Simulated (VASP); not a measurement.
# CmC (Pm-3m) in VASP: single point with PBEsol

Aim: the single point of CmC with PBEsol.

All numbers are computed with VASP 6.6.1; they aren't measurements. Logs are shortened: lines on timing, memory, paths and dates and some standing lists are left out, and cuts for length are marked.

## 1. The cell of the first run

Symmetry: Pm-3m, No. 221, cubic system. Conventional cell: a = 3.029 Å, b = 3.029 Å, c = 3.029 Å, α = 90.00°, β = 90.00°, γ = 90.00°. Within 3.5 Å of Cm (site symmetry m-3m) lie 8 C at 2.62 Å and 6 Cm at 3.03 Å. Within 3.5 Å of C (site symmetry m-3m) lie 8 Cm at 2.62 Å and 6 C at 3.03 Å.

## 2. Single point, PBEsol, collinear spin

File POSCAR:

```
CmC
1.0
    3.0294352778      0.0000000000      0.0000000000
    0.0000000000      3.0294352778      0.0000000000
    0.0000000000      0.0000000000      3.0294352778
Cm C
1 1
Direct
    0.0000000000      0.0000000000      0.0000000000
    0.5000000000      0.5000000000      0.5000000000
```

File INCAR.step1:

```
SYSTEM = CmC
ALGO = Normal
EDIFF = 1E-6
ENCUT = 520
GGA = PS
ISIF = 2
ISMEAR = 0
ISPIN = 2
LASPH = .True.
LCHARG = .True.
LMAXMIX = 6
LREAL = .False.
LWAVE = .False.
MAGMOM = 6.68 0
NBANDS = 22
NELM = 150
PREC = Accurate
SIGMA = 0.05
```

File KPOINTS.step1:

```
k-points
0
Gamma
  10 10 10
  0 0 0
```

File INCAR.step2:

```
SYSTEM = CmC
ALGO = Normal
EDIFF = 1E-6
ENCUT = 520
GGA = PS
ICHARG = 11
ISIF = 2
ISMEAR = -5
ISPIN = 2
LASPH = .True.
LCHARG = .False.
LMAXMIX = 6
LORBIT = 11
LREAL = .False.
LWAVE = .False.
MAGMOM = 6.68 0
NEDOS = 2001
NELM = 150
PREC = Accurate
SIGMA = 0.05
```

File KPOINTS.step2:

```
k-points
0
Gamma
  15 15 15
  0 0 0
```

Potentials or basis: VASP PAW PBE potentials, release 64 (Cm, C).

Started as:

```bash
> cat potpaw_PBE.64/Cm/POTCAR potpaw_PBE.64/C/POTCAR > POTCAR
> cp INCAR.step1 INCAR
> cp KPOINTS.step1 KPOINTS
> mpirun -np 1 vasp_std > vasp.out
> cp INCAR.step2 INCAR
> cp KPOINTS.step2 KPOINTS
> mpirun -np 1 vasp_std > vasp.out
```

OUTCAR:

```text
SYSTEM = CmC
   EDIFF = 1E-6
   ENCUT = 520
   GGA = PS
   ICHARG = 11
   ISIF = 2
   ISMEAR = -5
   ISPIN = 2
   LASPH = .True.
   LORBIT = 11
   LREAL = .False.
   NELM = 150
   PREC = Accurate

 ion  position               nearest neighbor table
   1  0.000  0.000  0.000-   2 2.62   2 2.62   2 2.62   2 2.62   2 2.62   2 2.62   2 2.62   2 2.62

   2  0.500  0.500  0.500-   1 2.62   1 2.62   1 2.62   1 2.62   1 2.62   1 2.62   1 2.62   1 2.62

  LATTYP: Found a simple cubic cell.
 ALAT       =     3.0294352778

  Lattice vectors:

 A1 = (   3.0294352778,   0.0000000000,   0.0000000000)
 A2 = (   0.0000000000,   3.0294352778,   0.0000000000)
 A3 = (   0.0000000000,   0.0000000000,   3.0294352778)

Analysis of symmetry for initial positions (statically):
=====================================================================
 Subroutine PRICEL returns:
 Original cell was already a primitive cell.

 Routine SETGRP: Setting up the symmetry group for a
 simple cubic supercell.

 Subroutine GETGRP returns: Found 48 space group operations
 (whereof 48 operations were pure point group operations)
 out of a pool of 48 trial point group operations.

The static configuration has the point symmetry O_h .

Analysis of symmetry for dynamics (positions and initial velocities):
=====================================================================
 Subroutine PRICEL returns:
 Original cell was already a primitive cell.

 Routine SETGRP: Setting up the symmetry group for a
 simple cubic supercell.

 Subroutine GETGRP returns: Found 48 space group operations
 (whereof 48 operations were pure point group operations)
 out of a pool of 48 trial point group operations.

The dynamic configuration has the point symmetry O_h .

Analysis of structural, dynamic, and magnetic symmetry:
=====================================================================
 Subroutine PRICEL returns:
 Original cell was already a primitive cell.

 Routine SETGRP: Setting up the symmetry group for a
 simple cubic supercell.

 Subroutine GETGRP returns: Found 48 space group operations
 (whereof 48 operations were pure point group operations)
 out of a pool of 48 trial point group operations.

The overall configuration has the point symmetry O_h .

 Subroutine INISYM returns: Found 48 space group operations
 (whereof 48 operations are pure point group operations),
[... 118 lines left out ...]
     AMIX_MAG =   1.60;   BMIX_MAG =  1.00
  volume/ion in A,a.u.               =      13.90        93.81
  Fermi-wavevector in a.u.,A,eV,Ry     =   1.514214  2.861450 31.196055  2.292845
  Thomas-Fermi vector in A             =   2.623902
   LORBIT       =     11    0 simple, 1 ext, 2 COOP (PROOUT), +10 PAW based schemes
   GGA     = PS    functional components
   LHFCALC =     F    Hartree Fock is set to
   AEXX    =    0.0000 exact exchange contribution
   IVDW    =     0    specifies the selected vdW correction
   LEPSILON=     F    determine dielectric tensor
   LRPA    =     F    only Hartree local field effects (RPA)
 spin polarized calculation
 Fermi weights with tetrahedron method with Bloechl corrections
  energy-cutoff  :      520.00
  volume of cell :       27.80
 maximum number of plane-waves:       758
 NGX is ok and might be reduce to    24

 number of electron      22.0000001 magnetization       5.9840189

 Free energy of the ion-electron system (eV)
  ---------------------------------------------------
  ext. energy  EPLUGINS =         0.00000000
  ---------------------------------------------------
  free energy    TOTEN  =       -26.92365356 eV

  energy without entropy =      -26.92365356  energy(sigma->0) =      -26.92365356

 E-fermi :  11.9891     XC(G=0): -13.1402

 val. band max:       12.0329665825   @ k =   0.3333   0.2667   0.0000
 cond. band min:      11.9320672152   @ k =   0.1333   0.0000   0.0000
 fundamental gap:     -0.1008993672
 Fermi energy:        11.9891353345

 spin component 1

 k-point     1 :       0.0000    0.0000    0.0000
  band No.  band energies     occupation
      1     -39.3385      1.00000
      2      -8.2459      1.00000
      3      -8.2459      1.00000
      4      -8.2459      1.00000
      5       0.6430      1.00000
      6       9.8168      1.00000
[... 493 lines left out ...]
     17      18.4584      0.00000
     18      18.7062      0.00000

 [... further k-points ...]

 spin component 2

 k-point     1 :       0.0000    0.0000    0.0000
  band No.  band energies     occupation
      1     -36.0066      1.00000
      2      -5.7454      1.00000
      3      -5.7454      1.00000
      4      -5.7454      1.00000
      5       0.4014      1.00000
      6      11.8268      1.00000
[... 493 lines left out ...]
     17      19.6626      0.00000
     18      19.9967      0.00000

 [... further k-points ...]

------------------------ aborting loop because EDIFF is reached ----------------------------------------

  FORCE on cell =-STRESS in cart. coord.  units (eV):
  Direction    XX          YY          ZZ          XY          YZ          ZX
  --------------------------------------------------------------------------------------
  -------------------------------------------------------------------------------------
  Total        0.0603734      0.0603734      0.0603734     -0.0000000     -0.0000000      0.0000000
  in kB        3.4791358      3.4791358      3.4791358     -0.0000000     -0.0000000      0.0000000
  external PRESSURE =       3.4791358 kB  Pullay stress =       0.0000000 kB

 VOLUME and BASIS-vectors are now :
 -----------------------------------------------------------------------------
  energy-cutoff  :      520.00
  volume of cell :       27.80
      direct lattice vectors                 reciprocal lattice vectors
     3.029435278  0.000000000  0.000000000     0.330094525  0.000000000  0.000000000
     0.000000000  3.029435278  0.000000000     0.000000000  0.330094525  0.000000000
     0.000000000  0.000000000  3.029435278     0.000000000  0.000000000  0.330094525

 POSITION                                       TOTAL-FORCE (eV/Angst)
 -----------------------------------------------------------------------------------
      0.00000      0.00000      0.00000         0.000000      0.000000      0.000000
      1.51472      1.51472      1.51472         0.000000      0.000000      0.000000
 -----------------------------------------------------------------------------------
    total drift:                                0.000000      0.000000      0.000000

  FREE ENERGIE OF THE ION-ELECTRON SYSTEM (eV)
  ---------------------------------------------------
  free  energy   TOTEN  =       -26.9236535593 eV

  energy  without entropy=      -26.9236535593  energy(sigma->0) =      -26.92365356

 total charge

# of ion       s       p       d       f       tot
--------------------------------------------------
    1        2.205   6.260   1.056   7.072  16.593
    2        0.883   1.356   0.000   0.000   2.239
--------------------------------------------------
tot          3.088   7.616   1.056   7.072  18.832

 magnetization (x)

# of ion       s       p       d       f       tot
--------------------------------------------------
    1        0.037  -0.060   0.252   6.105   6.335
    2       -0.028  -0.303   0.000   0.000  -0.331
--------------------------------------------------
tot          0.009  -0.363   0.252   6.105   6.004
```

OUTCAR.step1:

```text
SYSTEM = CmC
   EDIFF = 1E-6
   ENCUT = 520
   GGA = PS
   ISIF = 2
   ISMEAR = 0
[... 1445 lines left out ...]
      0.00000      0.00000      0.00000         0.000000      0.000000      0.000000
      1.51472      1.51472      1.51472         0.000000      0.000000      0.000000
 -----------------------------------------------------------------------------------
    total drift:                                0.000000      0.000000      0.000000

  FREE ENERGIE OF THE ION-ELECTRON SYSTEM (eV)
  ---------------------------------------------------
  free  energy   TOTEN  =       -26.9247757201 eV

  energy  without entropy=      -26.9244481217  energy(sigma->0) =      -26.92461192
```

It took 2.6 min on 1 thread of Intel Xeon Platinum 8259CL at 2.50GHz (Skylake/Cascade Lake), shared host; peak memory 0.24 GiB.

Results:

| Item | Value |
| --- | --- |
| Net moment | 5.98 μB per cell |
| Site moments | Cm +6.33; C -0.33 μB |
| Valence electrons inside the program's atomic spheres | Cm 16.59; C 2.24 |

Caveat: the magnetic or orbital state may not be the lowest; the PAW data sets were made with another functional, which shifts forces and pressure a little; spin-orbit coupling is left out, which moves the levels of the heavy elements.
